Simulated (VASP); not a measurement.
# NiO (P2/m) in VASP: notebook

The runs below take NiO through single point, with PBE.

Everything below comes from runs of VASP 6.6.1. Logs are shortened: lines on timing, memory, paths and dates and some standing lists are left out, and cuts for length are marked.

**1. The cell of the first run**

The structure is monoclinic, space group P2/m (No. 10). Conventional cell: a = 3.425 Å, b = 2.646 Å, c = 5.004 Å, α = 90.00°, β = 90.61°, γ = 90.00°. Ni (site symmetry 2/m) has 4 O at 1.91 Å and 4 Ni at 2.50 to 2.65 Å within 2.7 Å. Ni (site symmetry 2/m) has 4 O at 1.91 Å and 4 Ni at 2.50 to 2.65 Å within 2.7 Å. Within 2.5 Å of O (site symmetry m) lie 4 Ni at 1.91 Å.

**2. Single point, PBE**

INCAR reads:

```
SYSTEM = NiO
PREC = Accurate ; ENCUT = 700
EDIFF = 1E-6 ; ISMEAR = 0
SIGMA = 0.1 ; LREAL = .FALSE.
LASPH = .TRUE. ; NELM = 120
ALGO = Normal ; ISIF = 2
LWAVE = .FALSE. ; LCHARG = .TRUE.
GGA = PE ; LELF = .TRUE.
LVHAR = .TRUE. ; NBANDS = 32
GGA_COMPAT = .FALSE.
```

KPOINTS reads:

```
Automatic mesh
0
G
  6 6 4
  0 0 0
```

POSCAR reads:

```
NiO
1.0
    3.4253685993      0.0000000000      0.0000000000
    0.0000000000      2.6459063291      0.0000000000
   -0.0533217743      0.0000000000      5.0038205324
Ni O
2 2
Direct
    0.0000000000      0.0000000000      0.0000000000
    0.0000000000      0.0000000000      0.5000000000
    0.8295059745      0.5000000000      0.2488150590
    0.1704940255      0.5000000000      0.7511849410
```

Potentials or basis: VASP PAW PBE potentials, release 64 (Ni_sv_GW, O).

Run with:

```bash
cat potpaw_PBE.64/Ni_sv_GW/POTCAR potpaw_PBE.64/O/POTCAR > POTCAR
mpirun -np 1 vasp_std > vasp.out
```

OUTCAR:

```text
SYSTEM = NiO
   PREC = Accurate
   ENCUT = 700
   EDIFF = 1E-6
   ISMEAR = 0
   LREAL = .FALSE.
   LASPH = .TRUE.
   NELM = 120
   ISIF = 2
   GGA = PE

 ion  position               nearest neighbor table
   1  0.000  0.000  0.000-   3 1.91   4 1.91   3 1.91   4 1.91   2 2.50   2 2.50
   2  0.000  0.000  0.500-   3 1.91   4 1.91   3 1.91   4 1.91   1 2.50   1 2.50
   3  0.830  0.500  0.249-   2 1.91   2 1.91   1 1.91   1 1.91
   4  0.170  0.500  0.751-   2 1.91   2 1.91   1 1.91   1 1.91

  LATTYP: Found a simple monoclinic cell.
 ALAT       =     3.4253685993
 B/A-ratio  =     0.7724442647
 C/A-ratio  =     1.4608952244
 COS(beta)  =    -0.0106556074

  Lattice vectors:

 A1 = (   3.4253685993,   0.0000000000,   0.0000000000)
 A2 = (   0.0000000000,   2.6459063291,   0.0000000000)
 A3 = (  -0.0533217743,   0.0000000000,   5.0038205324)

Analysis of symmetry for initial positions (statically):
=====================================================================
 Subroutine PRICEL returns:
 Original cell was already a primitive cell.

 Routine SETGRP: Setting up the symmetry group for a
 simple monoclinic supercell.

 Subroutine GETGRP returns: Found  4 space group operations
 (whereof  4 operations were pure point group operations)
 out of a pool of  4 trial point group operations.

The static configuration has the point symmetry C_2h.

Analysis of symmetry for dynamics (positions and initial velocities):
=====================================================================
 Subroutine PRICEL returns:
 Original cell was already a primitive cell.

 Routine SETGRP: Setting up the symmetry group for a
 simple monoclinic supercell.

 Subroutine GETGRP returns: Found  4 space group operations
 (whereof  4 operations were pure point group operations)
 out of a pool of  4 trial point group operations.

The dynamic configuration has the point symmetry C_2h.

 Subroutine INISYM returns: Found  4 space group operations
 (whereof  4 operations are pure point group operations),
 and found     1 'primitive' translations

----------------------------------------------------------------------------------------

                                     Primitive cell

  volume of cell :      45.3506

  direct lattice vectors                    reciprocal lattice vectors
     3.425368599  0.000000000  0.000000000     0.291939384  0.000000000  0.003110968
[... 90 lines left out ...]
   EDIFF  = 0.1E-05   stopping-criterion for ELM
   LREAL  =      F    real-space projection
   EDIFFG = 0.1E-04   stopping-criterion for IOM
   NSW    =      0    number of steps for IOM
   IBRION =     -1    ionic relax: 0-MD 1-quasi-New 2-CG
   NFREE  =      0    steps in history (QN), initial steepest desc. (CG)
   ISIF   =      2    stress and relaxation
   ISYM   =      2    0-nonsym 1-usesym 2-fastsym
   POTIM  = 0.5000    time-step for ionic-motion
   TEBEG  =    0.0;   TEEND  =   0.0 temperature during run
   PSTRESS=    0.0 pullay stress
   NELECT =      48.0000    total number of electrons
   NUPDOWN=      -1.0000    fix difference up-down
   EMIN   =  10.00;   EMAX   =-10.00  energy-range for DOS
   EFERMI =   0.00;   METHOD = LEGACY
   ISMEAR =     0;   SIGMA  =   0.10  broadening in eV -4-tet -1-fermi 0-gaus
   EFERMI_NEDOS =   21; number of points for ismear=-14 and -15
   IALGO  =     38    algorithm
   IMIX   =      4    mixing-type and parameters
     AMIX     =   0.40;   BMIX     =  1.00
     AMIX_MAG =   1.60;   BMIX_MAG =  1.00
  volume/ion in A,a.u.               =      11.34        76.51
  Fermi-wavevector in a.u.,A,eV,Ry     =   1.668377  3.152775 37.871549  2.783480
  Thomas-Fermi vector in A             =   2.754235
   LORBIT       =      0    0 simple, 1 ext, 2 COOP (PROOUT), +10 PAW based schemes
   GGA     = PE    functional components
   LHFCALC =     F    Hartree Fock is set to
   AEXX    =    0.0000 exact exchange contribution
   IVDW    =     0    specifies the selected vdW correction
   LEPSILON=     F    determine dielectric tensor
   LRPA    =     F    only Hartree local field effects (RPA)
 non-spin polarized calculation
 Gauss-broadening in eV      SIGMA  =   0.10
  energy-cutoff  :      700.00
  volume of cell :       45.35
 maximum number of plane-waves:      1931
 NGX is ok and might be reduce to    30
   NGX = 15   NGY = 11   NGZ = 21

 number of electron      47.9999993 magnetization

 Free energy of the ion-electron system (eV)
  ---------------------------------------------------
  ext. energy  EPLUGINS =         0.00000000
  ---------------------------------------------------
  free energy    TOTEN  =       -24.88368430 eV

  energy without entropy =      -24.87139228  energy(sigma->0) =      -24.87753829

 E-fermi :   4.1688     XC(G=0): -11.3509

 val. band max:        4.0993185344   @ k =   0.0000   0.1667   0.0000
 cond. band min:       4.1897871056   @ k =   0.5000   0.0000  -0.0000
 fundamental gap:      0.0904685712
 Fermi energy:         4.1688417292

 k-point     1 :       0.0000    0.0000    0.0000
  band No.  band energies     occupation
      1     -99.0033      2.00000
      2     -98.9915      2.00000
      3     -59.8448      2.00000
      4     -59.7348      2.00000
      5     -59.6667      2.00000
      6     -59.6542      2.00000
[... 829 lines left out ...]
     31      17.6541      0.00000
     32      18.8406      0.00000

 [... further k-points ...]

------------------------ aborting loop because EDIFF is reached ----------------------------------------

  FORCE on cell =-STRESS in cart. coord.  units (eV):
  Direction    XX          YY          ZZ          XY          YZ          ZX
  --------------------------------------------------------------------------------------
  -------------------------------------------------------------------------------------
  Total        0.0586456     -0.0132686     -0.2362398      0.0000000      0.0000000      0.0136506
  in kB        2.0718701     -0.4687602     -8.3460350      0.0000000      0.0000000      0.4822559
  external PRESSURE =      -2.2476417 kB  Pullay stress =       0.0000000 kB

 VOLUME and BASIS-vectors are now :
 -----------------------------------------------------------------------------
  energy-cutoff  :      700.00
  volume of cell :       45.35
      direct lattice vectors                 reciprocal lattice vectors
     3.425368599  0.000000000  0.000000000     0.291939384  0.000000000  0.003110968
     0.000000000  2.645906329  0.000000000     0.000000000  0.377942329  0.000000000
    -0.053321774  0.000000000  5.003820532     0.000000000  0.000000000  0.199847295

 POSITION                                       TOTAL-FORCE (eV/Angst)
 -----------------------------------------------------------------------------------
      0.00000      0.00000      0.00000        -0.000000     -0.000000      0.000000
     -0.02666      0.00000      2.50191         0.000000     -0.000000      0.000000
      2.82810      1.32295      1.24503        -0.060329      0.000000     -0.000249
      0.54395      1.32295      3.75879         0.060329     -0.000000      0.000249
 -----------------------------------------------------------------------------------
    total drift:                                0.000000     -0.000000     -0.000000

  FREE ENERGIE OF THE ION-ELECTRON SYSTEM (eV)
  ---------------------------------------------------
  free  energy   TOTEN  =       -24.8836842989 eV

  energy  without entropy=      -24.8713922771  energy(sigma->0) =      -24.87753829
```

stdout:

```text
POSCAR found type information on POSCAR NiO
 POSCAR found :  2 types and       4 ions
 scaLAPACK will be used
 LDA part: xc-table for (Slater+PW92), standard interpolation
 POSCAR, INCAR and KPOINTS ok, starting setup
 FFT: planning ... GRIDC
 FFT: planning ... GRID_SOFT
 FFT: planning ... GRID
 WAVECAR not read
 entering main loop
```

It took 1.7 min on 1 thread of Intel Xeon 6975P-C (Granite Rapids), shared host; peak memory 0.26 GiB.

Results:

```yaml
Free_energy: -24.8837 eV
Pressure: -0.2 GPa
Largest_force: 0.060 eV/Å
Band_gap_on_the_k_mesh: zero (bands 24 and 25 overlap by 0.08 eV)
```

Forces in eV/Å, atoms in the order of the input:
```
Ni   0.000  0.000  0.000
Ni   0.000  0.000  0.000
O   -0.060  0.000  0.000
O    0.060  0.000  0.000
```

Caveat: the k points lie up to 0.40 Å⁻¹ apart; the run has no spin polarisation; semilocal functionals often make such compounds metallic where correlation or magnetic order opens a gap, which also shifts bond lengths. Spin polarisation is off, so any magnetic state and its effect on volume and gap are missing.

(Continued in part 2 of 2.)

The gap in the log of VASP goes by the Fermi energy; the results here count the filled bands.